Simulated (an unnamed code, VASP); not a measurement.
**Two plane-wave programs on Hf3Si2O**

```
Hf Si O
1.0
     4.06033    0.00000    0.00000
    -2.03017    3.51635    0.00000
     0.00000    0.00000    8.84523
Hf Si O
3 2 1
Direct
  0.66667 0.33333 0.50000
  0.00000 0.00000 0.00000
  0.00000 0.00000 0.50000
  0.33333 0.66667 0.25167
  0.33333 0.66667 0.74833
  0.66667 0.33333 0.00000
```

Change from the starting cell: species swapped into the Sr2Al3Ge type (P-6m2, No. 187).

Alike in both runs: task relaxation of cell and atoms; functional PBE; k mesh 6 × 6 × 2; occupations gaussian, width 0.1 eV; no spin polarisation.

|  | VASP | unnamed code |
| --- | --- | --- |
| version | VASP 6.6.1 | unnamed code |
| potentials or method | VASP PAW PBE potentials, release 64 (Hf_pv, Si, O), cutoff 600 eV | scalar-relativistic, plane waves, PAW |
| valence electrons in the cell | 44 | 92 |

The unnamed code gave:

```
gap on the k mesh at the Fermi level, each at its own relaxed structure (eV) : none
relaxed volume (Å³/atom)                                                     : 16.62
relaxed length of the cell vector where the two differ most in proportion (Å)              : 4.458
```

Question: Estimate VASP's values.

Answer: gap on the k mesh at the Fermi level, each at its own relaxed structure (eV): none; relaxed volume (Å³/atom): 16.55; relaxed length of the cell vector where the two differ most in proportion (Å): 4.450.

A gap of «none» marks a metal or a gap that the smearing closes. VASP's potentials hold 44 valence electrons a cell and the unnamed code's 92, so a difference there can come from the potentials and not from the codes.

Spin-orbit coupling is off throughout. Noted on VASP's run: the volume moved by over 15 %.

Run times:

- unnamed code: 298 s of wall time on 1 thread of an Intel Xeon at 2.5 GHz (Skylake/Cascade Lake), started by `dft run input.yaml --threads 1 --pin off --max-ram 2560MiB --backend cpu --events-out ev --progress --plain --runs-dir out`.

Each run was timed once on a shared host, so it is rough. The unnamed code's time covers its whole relaxation, of 13 steps. The unnamed code was a development build. These times show the scale of the cost.
